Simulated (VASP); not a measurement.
# SnTeS4 (Immm) in VASP: single point with PBE

Aim: the single point of SnTeS4 with PBE.

Program: VASP 6.6.1. These are calculated values, not measurements. Logs are shortened: lines on timing, memory, paths and dates and some standing lists are left out, and cuts for length are marked.

## Step 1: The cell of the first run

It takes space group Immm (No. 71, orthorhombic). Conventional cell: a = 5.334 Å, b = 5.992 Å, c = 9.466 Å, α = 90.00°, β = 90.00°, γ = 90.00°. Sn (site symmetry mmm) has 8 S at 2.67 to 3.51 Å within 3.6 Å. Te (site symmetry mmm) has 12 S at 2.67 to 3.77 Å within 3.8 Å. Within 3.0 Å of S (site symmetry mm2) lie 2 S at 2.28 to 2.45 Å. Within 3.2 Å of S (site symmetry mmm) lie 2 S at 2.45 Å and 2 Te at 2.67 Å and 2 Sn at 3.00 Å. Within 3.0 Å of S (site symmetry mmm) lie 2 S at 2.28 Å and 2 Sn at 2.67 Å and 2 Te at 3.00 Å.

The cell was generated, and may not be a known phase.

## Step 2: Single point, PBE

The input, INCAR:

```
PREC = Accurate
ENCUT = 500
EDIFF = 1E-6
ISMEAR = 0
SIGMA = 0.15
LREAL = False
LASPH = True
NELM = 120
ALGO = Normal
ISIF = 2
LWAVE = False
LCHARG = True
GGA = PE
LELF = True
LVHAR = True
NBANDS = 31
GGA_COMPAT = False
```

The input, KPOINTS:

```
regular mesh
0
Gamma
  3 3 3
```

The input, POSCAR:

```
SnTeS4
1.0
   -2.6670311425      2.9958822855      4.7331721710
    2.6670311425     -2.9958822855      4.7331721710
    2.6670311425      2.9958822855     -4.7331721710
Sn Te S
1 1 4
Direct
    0.5000000000      0.5000000000      0.0000000000
    0.0000000000      0.0000000000      0.0000000000
    0.7412789093      0.2412789093      0.5000000000
    0.2587210907      0.7587210907      0.5000000000
    0.0000000000      0.5000000000      0.5000000000
    0.5000000000      0.0000000000      0.5000000000
```

Potentials or basis: VASP PAW PBE potentials, release 64 (Sn_d, Te, S).

The run is started by

```bash
$ cat potpaw_PBE.64/Sn_d/POTCAR potpaw_PBE.64/Te/POTCAR potpaw_PBE.64/S/POTCAR > POTCAR
$ mpirun -np 1 vasp_std > vasp.out
```

OUTCAR:

```text
PREC = Accurate
   ENCUT = 500
   EDIFF = 1E-6
   ISMEAR = 0
   LREAL = False
   LASPH = True
   NELM = 120
   ISIF = 2
   GGA = PE

 ion  position               nearest neighbor table
   1  0.500  0.500  0.000-   6 2.67   6 2.67   5 3.00   5 3.00
   2  0.000  0.000  0.000-   5 2.67   5 2.67   6 3.00   6 3.00
   3  0.741  0.241  0.500-   6 2.28   5 2.45
   4  0.259  0.759  0.500-   6 2.28   5 2.45
   5  0.000  0.500  0.500-   3 2.45   4 2.45   2 2.67   2 2.67   1 3.00   1 3.00
   6  0.500  0.000  0.500-   3 2.28   4 2.28   1 2.67   1 2.67   2 3.00   2 3.00

  LATTYP: Found a body centered orthorhombic cell.
 ALAT       =     5.3340622850
 B/A-ratio  =     1.1233023259
 C/A-ratio  =     1.7746970013

  Lattice vectors:

 A1 = (  -2.6670311425,   2.9958822855,   4.7331721710)
 A2 = (   2.6670311425,  -2.9958822855,   4.7331721710)
 A3 = (   2.6670311425,   2.9958822855,  -4.7331721710)

Analysis of symmetry for initial positions (statically):
=====================================================================
 Subroutine PRICEL returns:
 Original cell was already a primitive cell.

 Routine SETGRP: Setting up the symmetry group for a
 body centered orthorhombic supercell.

 Subroutine GETGRP returns: Found  8 space group operations
 (whereof  8 operations were pure point group operations)
 out of a pool of  8 trial point group operations.

The static configuration has the point symmetry D_2h.

Analysis of symmetry for dynamics (positions and initial velocities):
=====================================================================
 Subroutine PRICEL returns:
 Original cell was already a primitive cell.

 Routine SETGRP: Setting up the symmetry group for a
 body centered orthorhombic supercell.

 Subroutine GETGRP returns: Found  8 space group operations
 (whereof  8 operations were pure point group operations)
 out of a pool of  8 trial point group operations.

The dynamic configuration has the point symmetry D_2h.

 Subroutine INISYM returns: Found  8 space group operations
 (whereof  8 operations are pure point group operations),
 and found     1 'primitive' translations

----------------------------------------------------------------------------------------

[... 82 lines left out ...]
   NELM   =    120;   NELMIN=  2; NELMDL= -5     # of ELM steps
   EDIFF  = 0.1E-05   stopping-criterion for ELM
   LREAL  =      F    real-space projection
   EDIFFG = 0.1E-04   stopping-criterion for IOM
   NSW    =      0    number of steps for IOM
   IBRION =     -1    ionic relax: 0-MD 1-quasi-New 2-CG
   NFREE  =      0    steps in history (QN), initial steepest desc. (CG)
   ISIF   =      2    stress and relaxation
   ISYM   =      2    0-nonsym 1-usesym 2-fastsym
   POTIM  = 0.5000    time-step for ionic-motion
   TEBEG  =    0.0;   TEEND  =   0.0 temperature during run
   PSTRESS=    0.0 pullay stress
   NELECT =      44.0000    total number of electrons
   NUPDOWN=      -1.0000    fix difference up-down
   EMIN   =  10.00;   EMAX   =-10.00  energy-range for DOS
   EFERMI =   0.00;   METHOD = LEGACY
   ISMEAR =     0;   SIGMA  =   0.15  broadening in eV -4-tet -1-fermi 0-gaus
   EFERMI_NEDOS =   21; number of points for ismear=-14 and -15
   IALGO  =     38    algorithm
   IMIX   =      4    mixing-type and parameters
     AMIX     =   0.40;   BMIX     =  1.00
     AMIX_MAG =   1.60;   BMIX_MAG =  1.00
  volume/ion in A,a.u.               =      25.21       170.14
  Fermi-wavevector in a.u.,A,eV,Ry     =   1.084686  2.049759 16.007848  1.176544
  Thomas-Fermi vector in A             =   2.220782
   LORBIT       =      0    0 simple, 1 ext, 2 COOP (PROOUT), +10 PAW based schemes
   GGA     = PE    functional components
   LHFCALC =     F    Hartree Fock is set to
   AEXX    =    0.0000 exact exchange contribution
   IVDW    =     0    specifies the selected vdW correction
   LEPSILON=     F    determine dielectric tensor
   LRPA    =     F    only Hartree local field effects (RPA)
 non-spin polarized calculation
 Gauss-broadening in eV      SIGMA  =   0.15
  energy-cutoff  :      500.00
  volume of cell :      151.27
 maximum number of plane-waves:      3855
 NGX is ok and might be reduce to    48

 number of electron      43.9999998 magnetization

 Free energy of the ion-electron system (eV)
  ---------------------------------------------------
  ext. energy  EPLUGINS =         0.00000000
  ---------------------------------------------------
  free energy    TOTEN  =       -20.73834103 eV

  energy without entropy =      -20.67495551  energy(sigma->0) =      -20.70664827

 E-fermi :   4.7498     XC(G=0):  -9.2870

 val. band max:        4.7245718245   @ k =   0.3333   0.3333   0.0000
 cond. band min:       4.7610128455   @ k =   0.3333  -0.3333   0.3333
 fundamental gap:      0.0364410210
 Fermi energy:         4.7497997191

 k-point     1 :       0.0000    0.0000    0.0000
  band No.  band energies     occupation
      1     -17.0490      2.00000
      2     -17.0364      2.00000
      3     -16.9979      2.00000
      4     -16.9880      2.00000
      5     -16.9583      2.00000
      6     -10.4863      2.00000
[... 261 lines left out ...]
     30      10.1781      0.00000
     31      10.2177      0.00000

------------------------ aborting loop because EDIFF is reached ----------------------------------------

  FORCE on cell =-STRESS in cart. coord.  units (eV):
  Direction    XX          YY          ZZ          XY          YZ          ZX
  --------------------------------------------------------------------------------------
  -------------------------------------------------------------------------------------
  Total        0.1003953      0.0287519      0.0114628      0.0000000      0.0000000      0.0000000
  in kB        1.0633074      0.3045173      0.1214052      0.0000000      0.0000000      0.0000000
  external PRESSURE =       0.4964099 kB  Pullay stress =       0.0000000 kB

 VOLUME and BASIS-vectors are now :
 -----------------------------------------------------------------------------
  energy-cutoff  :      500.00
  volume of cell :      151.27
      direct lattice vectors                 reciprocal lattice vectors
    -2.667031142  2.995882286  4.733172171     0.000000000  0.166895743  0.105637400
     2.667031142 -2.995882286  4.733172171     0.187474376  0.000000000  0.105637400
     2.667031142  2.995882286 -4.733172171     0.187474376  0.166895743  0.000000000

 POSITION                                       TOTAL-FORCE (eV/Angst)
 -----------------------------------------------------------------------------------
      0.00000      0.00000      4.73317        -0.000000      0.000000     -0.000000
      0.00000      0.00000      0.00000        -0.000000      0.000000     -0.000000
      0.00000      2.99588      2.28403         0.000000     -0.000000     -0.021021
      2.66703     -0.00000      2.44914         0.000000      0.000000      0.021021
      2.66703      0.00000      0.00000        -0.000000      0.000000     -0.000000
      0.00000      2.99588      0.00000        -0.000000      0.000000     -0.000000
 -----------------------------------------------------------------------------------
    total drift:                                0.000000     -0.000000      0.000000

  FREE ENERGIE OF THE ION-ELECTRON SYSTEM (eV)
  ---------------------------------------------------
  free  energy   TOTEN  =       -20.7383410260 eV

  energy  without entropy=      -20.6749555126  energy(sigma->0) =      -20.70664827
```

stdout:

```text
POSCAR found type information on POSCAR SnTeS
 POSCAR found :  3 types and       6 ions
 scaLAPACK will be used
 LDA part: xc-table for (Slater+PW92), standard interpolation
 POSCAR, INCAR and KPOINTS ok, starting setup
 FFT: planning ... GRIDC
 FFT: planning ... GRID_SOFT
 FFT: planning ... GRID
 WAVECAR not read
 entering main loop
```

Run time: 38 s. Hardware: 1 thread of Intel Xeon 8481C, shared host; peak memory 0.33 GiB.

Results:

```yaml
Free_energy: -20.7383 eV
Pressure: 0.0 GPa
Largest_force: 0.021 eV/Å
Band_gap_on_the_k_mesh: zero (bands 22 and 23 overlap by 0.54 eV)
```

Forces on the atoms (eV/Å):
```
Sn   0.000  0.000  0.000
Te   0.000  0.000  0.000
S    0.000  0.000 -0.021
S    0.000  0.000  0.021
S    0.000  0.000  0.000
S    0.000  0.000  0.000
```

Caveat: the k points lie up to 0.45 Å⁻¹ apart, too coarse for converged energies and pressures of a metal; semilocal functionals underestimate gaps, and a narrow one can read as zero; spin-orbit coupling is left out, which moves the levels of the heavy elements.

The gap in the log of VASP goes by the Fermi energy; the results here count the filled bands.